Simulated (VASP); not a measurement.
Here is a VASP 6.6.1 calculation.

File INCAR:

```
PREC = Accurate
ENCUT = 400
EDIFF = 1E-6
ISMEAR = 0
SIGMA = 0.1
LREAL = False
LASPH = True
NELM = 120
ALGO = Normal
ISIF = 2
LWAVE = False
LCHARG = False
LDIPOL = True
IDIPOL = 3
DIPOL = 0.5 0.5 0.500
GGA = PE
IVDW = 12
NBANDS = 18
GGA_COMPAT = False
NELMDL = -8
```

The input KPOINTS:

```
Automatic mesh
0
Gamma
  12 12 1
```

Contents of POSCAR:

```
PtSe2
1.0
    3.5115346928      0.0000000000      0.0000000000
   -1.7557673464      3.0410782503      0.0000000000
    0.0000000000      0.0000000000     32.0000000000
Pt Se
1 2
Direct
    0.0000000000      0.0000000000      0.5000000000
    0.3333333333      0.6666666667      0.5480101744
    0.3333333333      0.6666666667      0.4519898256
```

Potentials or basis: VASP PAW PBE potentials, release 64 (Pt, Se).

The run is started by

```bash
$ cat potpaw_PBE.64/Pt/POTCAR potpaw_PBE.64/Se/POTCAR > POTCAR
$ mpirun -np 1 vasp_std > vasp.out
```

Task: What does it give for the dispersion energy per atom?

Result: -0.320 eV.

Task: What does it give for the largest force?

Result: 0.008 eV/Å.

Task: Predict the band gap on the k mesh.

Result: Zero (bands 11 and 12 overlap by 0.99 eV).

Forces on the atoms (eV/Å):
```
Pt   0.000  0.000  0.000
Se   0.000  0.000  0.008
Se   0.000  0.000 -0.008
```

Caveat: the cell differs from its parent crystal (biaxial strain -0.020, then relaxed in part); spin-orbit coupling is left out, which moves the levels of the heavy elements.

Run time: the PBE+D3(BJ) single point behind this (3 atoms in its input) took 2.6 min of wall time on one MPI rank of Intel Xeon 8481C. The host was shared, so the time is rough.
